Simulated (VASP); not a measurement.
LaSc2F:

```
La Sc F
1.0
     4.18010    0.00000    0.00000
     0.00000    4.18010    0.00000
     0.00000    0.00000    4.81499
La Sc F
1 2 1
Cartesian
  2.0900 2.0900 0.0000
  0.0000 0.0000 0.0000
  0.0000 0.0000 2.4075
  2.0900 2.0900 2.4075
```

The cell was generated, and may not be a known phase.

```yaml
Program: VASP 6.6.1
Task: relaxation of cell and atoms
Functional: PBE
Potentials_or_basis: VASP PAW PBE potentials, release 64 (La, Sc_sv, F)
Cutoff: 600 eV
k_mesh: 4 × 4 × 4
Occupations: gaussian, width 0.1 eV
Spin: no spin polarisation
```

At the start: pressure 9.6 GPa; volume 21.03 Å³/atom.

Task: How do energy, volume and symmetry change on relaxing?

Result: Over 5 steps the energy falls by 135.9 meV/atom and the volume is 24.88 Å³/atom (+18.3 %); space group P4/mmm (No. 123, to 0.1 Å) before and after.

The path:
| step | energy change (eV) | largest force (eV/Å) | pressure (GPa) | volume (Å³) |
| --- | --- | --- | --- | --- |
| 1 | 0.0000 | 0.0000 | 9.65 | 84.13 |
| 2 | -0.5361 | 0.0000 | -0.13 | 100.38 |
| 3 | -0.5362 | 0.0000 | -0.28 | 100.84 |
| 4 | -0.5402 | 0.0000 | -0.21 | 100.29 |
| 5 | -0.5436 | 0.0000 | -0.07 | 99.53 |

Final structure:
```
La Sc F
1.0
     4.29559    0.00000    0.00000
     0.00000    4.29559    0.00000
     0.00000    0.00000    5.39398
La Sc F
1 2 1
Cartesian
  2.1478 2.1478 0.0000
  0.0000 0.0000 0.0000
  0.0000 0.0000 2.6970
  2.1478 2.1478 2.6970
```

Caveat: the k points lie up to 0.37 Å⁻¹ apart in the final cell, too coarse for converged energies and pressures of a metal; the volume moved by over 15 % at a fixed basis, so the end points are rough.

The PBE cell relaxation behind this (4 atoms in its input) took 2.9 min on one MPI rank of Intel Xeon Platinum 8488C (Sapphire Rapids). Command: `mpirun -np 1 vasp_std > vasp.out`. The host was shared, so the time is rough.
